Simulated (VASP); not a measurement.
# InO in VASP: notebook, part 2 of 2

VASP 6.6.1. The steps go on from the part before.

## 3. Single point, PBE-based global hybrid with 15 % exact exchange

The input, POSCAR:

```
InO
1.0
    3.4536138013      0.0000000000      0.0000000000
   -1.7268069007      2.9909172868      0.0000000000
    0.0000000000      0.0000000000     15.8771000000
In O
2 2
Direct
    0.6666666667      0.3333333333      0.4099790000
    0.6666666667      0.3333333333      0.5900210000
    0.0000000000      0.0000000000      0.3601330000
    0.0000000000      0.0000000000      0.6398670000
```

The input, INCAR.step1:

```
  PREC = Accurate
  ENCUT = 520
  EDIFF = 1E-5
  ISMEAR = -1
  SIGMA = 0.05
  LREAL = False
  LASPH = True
  NELM = 120
  ALGO = Normal
  ISIF = 2
  LWAVE = True
  LCHARG = False
  NBANDS = 27
  GGA = PE
  GGA_COMPAT = False
```

The input, INCAR.step2:

```
  PREC = Accurate
  ENCUT = 520
  EDIFF = 1E-6
  ISMEAR = -1
  SIGMA = 0.05
  LREAL = False
  LASPH = True
  NELM = 120
  ALGO = Normal
  ISIF = 2
  LWAVE = False
  LCHARG = False
  GGA = PE
  LHFCALC = True
  AEXX = 0.15
  PRECFOCK = Normal
  NBANDS = 27
  ISTART = 1
  GGA_COMPAT = False
```

The input, KPOINTS:

```
Automatic mesh
0
Gamma
  5 5 1
```

Potentials or basis: VASP PAW PBE potentials, release 64 (In_d, O).

Run with:

```console
cat potpaw_PBE.64/In_d/POTCAR potpaw_PBE.64/O/POTCAR > POTCAR
cp INCAR.step1 INCAR
mpirun -np 1 vasp_std > vasp.out
cp INCAR.step2 INCAR
mpirun -np 1 vasp_std > vasp.out
```

OUTCAR:

```text
PREC = Accurate
   ENCUT = 520
   EDIFF = 1E-6
   ISMEAR = -1
   LREAL = False
   LASPH = True
   NELM = 120
   ISIF = 2
   GGA = PE
   LHFCALC = True
   AEXX = 0.15
   PRECFOCK = Normal
   ISTART = 1

 ion  position               nearest neighbor table
   1  0.667  0.333  0.410-   3 2.15   3 2.15   3 2.15   2 2.86
   2  0.667  0.333  0.590-   4 2.15   4 2.15   4 2.15   1 2.86
   3  0.000  0.000  0.360-   1 2.15   1 2.15   1 2.15
   4  0.000  0.000  0.640-   2 2.15   2 2.15   2 2.15

  LATTYP: Found a hexagonal cell.
 ALAT       =     3.4536138013
 C/A-ratio  =     4.5972424577

  Lattice vectors:

 A1 = (   3.4536138013,   0.0000000000,   0.0000000000)
 A2 = (  -1.7268069007,   2.9909172868,   0.0000000000)
 A3 = (   0.0000000000,   0.0000000000,  15.8771000000)

Analysis of symmetry for initial positions (statically):
[... 158 lines left out ...]
  ---------------------------------------------------
  ext. energy  EPLUGINS =         0.00000000
  ---------------------------------------------------
  free energy    TOTEN  =       -23.34527421 eV

  energy without entropy =      -23.34527366  energy(sigma->0) =      -23.34527394

 E-fermi :  -1.5772     XC(G=0):  -4.1693

 val. band max:       -2.2810488661   @ k =   0.4000   0.2000   0.0000
 cond. band min:      -0.9649002425   @ k =   0.0000   0.0000   0.0000
 fundamental gap:      1.3161486236
 Fermi energy:        -1.5772319492

 k-point     1 :       0.0000    0.0000    0.0000
  band No.  band energies     occupation
      1     -21.0938      2.00000
      2     -21.0735      2.00000
      3     -16.7581      2.00000
      4     -16.7581      2.00000
      5     -16.7126      2.00000
      6     -16.7126      2.00000
[... 139 lines left out ...]
     26       8.3224      0.00000
     27       8.6359      0.00000

------------------------ aborting loop because EDIFF is reached ----------------------------------------

  FORCE on cell =-STRESS in cart. coord.  units (eV):
  Direction    XX          YY          ZZ          XY          YZ          ZX
  --------------------------------------------------------------------------------------
  -------------------------------------------------------------------------------------
  Total       -1.4955349     -1.4955349     -1.0316100      0.0000000      0.0000000      0.0000000
  in kB      -14.6102546    -14.6102546    -10.0780559      0.0000000      0.0000000      0.0000000
  external PRESSURE =     -13.0995217 kB  Pullay stress =       0.0000000 kB

 VOLUME and BASIS-vectors are now :
 -----------------------------------------------------------------------------
  energy-cutoff  :      520.00
  volume of cell :      164.00
      direct lattice vectors                 reciprocal lattice vectors
     3.453613801  0.000000000  0.000000000     0.289551773  0.167172794  0.000000000
    -1.726806901  2.990917287  0.000000000     0.000000000  0.334345588  0.000000000
     0.000000000  0.000000000 15.877100000     0.000000000  0.000000000  0.062983794

 POSITION                                       TOTAL-FORCE (eV/Angst)
 -----------------------------------------------------------------------------------
      1.72681      0.99697      6.50928         0.000000     -0.000000     -0.224466
      1.72681      0.99697      9.36782        -0.000000      0.000000      0.224466
      0.00000      0.00000      5.71787        -0.000000     -0.000000      0.336765
      0.00000      0.00000     10.15923        -0.000000     -0.000000     -0.336765
 -----------------------------------------------------------------------------------
    total drift:                                0.000008     -0.000007     -0.000002

  FREE ENERGIE OF THE ION-ELECTRON SYSTEM (eV)
  ---------------------------------------------------
  free  energy   TOTEN  =       -23.3452742090 eV

  energy  without entropy=      -23.3452736622  energy(sigma->0) =      -23.34527394
```

OSZICAR.step1:

```text
N       E                     dE             d eps       ncg     rms          rms(c)
DAV:   1     0.400504120995E+03    0.40050E+03   -0.17930E+04   270   0.142E+03
DAV:   2     0.410535309735E+02   -0.35945E+03   -0.34765E+03   305   0.380E+02
DAV:   3    -0.202886980886E+02   -0.61342E+02   -0.59854E+02   315   0.173E+02
[... 11 lines left out ...]
DAV:  15    -0.194186164803E+02   -0.10630E-03   -0.31187E-05   253   0.279E-02    0.235E-02
DAV:  16    -0.194187453760E+02   -0.12890E-03   -0.34166E-05   280   0.484E-02    0.118E-02
DAV:  17    -0.194187768420E+02   -0.31466E-04   -0.69832E-06   232   0.320E-02    0.324E-03
DAV:  18    -0.194188237457E+02   -0.46904E-04   -0.22798E-06   212   0.105E-02    0.849E-04
DAV:  19    -0.194188275720E+02   -0.38264E-05   -0.44046E-07   206   0.464E-03
   1 F= -.19418828E+02 E0= -.19418145E+02  d E =-.136501E-02
```

Wall time 15 min (1 thread of Oxide Virtual Turin-like, shared host); peak memory 0.29 GiB.

What came out:

* Free energy: -23.3453 eV
* Largest force: 0.337 eV/Å
* Band gap on the k mesh: 1.32 eV (least direct gap 2.12 eV)

Forces on the atoms (eV/Å):
```
In   0.000  0.000 -0.224
In   0.000  0.000  0.224
O    0.000  0.000  0.337
O    0.000  0.000 -0.337
```

Levels at points of the mesh, in eV from the valence-band top:
```tsv
k point	band 15	band 16	band 17	band 18	band 19	band 20	band 21	band 22	band 23	band 24
(0.00, 0.00, 0.00)	-1.90	-1.90	-1.86	-1.86	-0.80	1.32	4.35	7.11	7.23	9.13
```

Caveat: the k points lie up to 0.42 Å⁻¹ apart; there is no dipole correction, which matters where the two faces differ; the PAW data sets were made with another functional, which shifts forces and pressure a little; spin-orbit coupling is left out, which moves the levels of the heavy elements.
